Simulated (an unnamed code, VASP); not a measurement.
## Two plane-wave programs on LiIn4

File INCAR:

```
SYSTEM = LiIn4
PREC = Accurate ; ENCUT = 520
EDIFF = 1E-6 ; ISMEAR = 0
SIGMA = 0.2 ; LREAL = .False.
LASPH = .True. ; NELM = 80
ALGO = Fast ; ISIF = 2
LWAVE = .False. ; LCHARG = .False.
GGA = PE ; NBANDS = 66
```

The input KPOINTS:

```
regular mesh
0
Gamma
  6 6 1
  0 0 0
```

Contents of POSCAR:

```
LiIn4
1.0
    3.3852718130      0.0000000000      0.0000000000
   -1.6926359065      2.9317313888      0.0000000000
    0.0000000000      0.0000000000     25.4831244000
Li In
2 8
Direct
    0.0000000000      0.0000000000      0.2500000000
    0.0000000000      0.0000000000      0.7500000000
    0.3333333333      0.6666666667      0.4465195000
    0.3333333333      0.6666666667      0.9465195000
    0.6666666667      0.3333333333      0.0534805000
    0.6666666667      0.3333333333      0.5534805000
    0.3333333333      0.6666666667      0.1594010000
    0.3333333333      0.6666666667      0.6594010000
    0.6666666667      0.3333333333      0.3405990000
    0.6666666667      0.3333333333      0.8405990000
```

Input for the unnamed code:

```yaml
crystal:
  lattice:
    - [3.385271813, 0.0, 0.0]
    - [-1.6926359065, 2.9317313888, 0.0]
    - [0.0, 0.0, 25.4831244]
  atoms:
    - { symbol: Li, position: [0.0, 0.0, 0.25] }
    - { symbol: Li, position: [0.0, 0.0, 0.75] }
    - { symbol: In, position: [0.3333333333, 0.6666666667, 0.4465195] }
    - { symbol: In, position: [0.3333333333, 0.6666666667, 0.9465195] }
    - { symbol: In, position: [0.6666666667, 0.3333333333, 0.0534805] }
    - { symbol: In, position: [0.6666666667, 0.3333333333, 0.5534805] }
    - { symbol: In, position: [0.3333333333, 0.6666666667, 0.159401] }
    - { symbol: In, position: [0.3333333333, 0.6666666667, 0.659401] }
    - { symbol: In, position: [0.6666666667, 0.3333333333, 0.340599] }
    - { symbol: In, position: [0.6666666667, 0.3333333333, 0.840599] }
basis:
  ecutwfc: 420
kpoints:
  mp_grid: { grid: [6, 6, 1] }
hamiltonian:
  xc: pbe
scf:
  occupations: { method: gaussian, width: 0.2 }
  lower_state_search: "off"
output:
  forces: true
  stress: true
  eigenvalues: true
```

Alike in both runs: task single point; functional PBE; k mesh 6 × 6 × 1; occupations gaussian, width 0.2 eV; no spin polarisation.

```csv
,VASP,unnamed code
version,VASP 6.6.1,unnamed code
potentials or method,"VASP PAW PBE potentials, release 64 (Li_sv, In_d)","scalar-relativistic, plane waves, PAW"
plane-wave cutoff (eV),520,420
valence electrons in the cell,110,110
```

```csv
,VASP,unnamed code,unnamed code less VASP
gap on the k mesh at the Fermi level (eV),none,none,-
rms of the force components (eV/Å),0.043,0.043,-0.0001
```

Atom by atom the forces differ by 0.000 eV/Å (rms over components). A gap of «none» marks a metal or a gap that the smearing closes. The functional is the same, so the differences come from potentials, cutoffs and numerics.

Noted on VASP's run: the cutoff is under 1.25 times that of the potentials, so the pressure is a little rough.

How long it took:

- unnamed code: 6.5 s of wall time on 1 thread of an Arm Neoverse V1, started by `dft run input.yaml --threads 1 --pin off --max-ram 3072MiB --backend cpu --events-out ev --progress --plain --runs-dir out`.

Each time is that of a single run on a shared host, so it is rough. A run may also have computed things that aren't shown. The unnamed code was a development build.
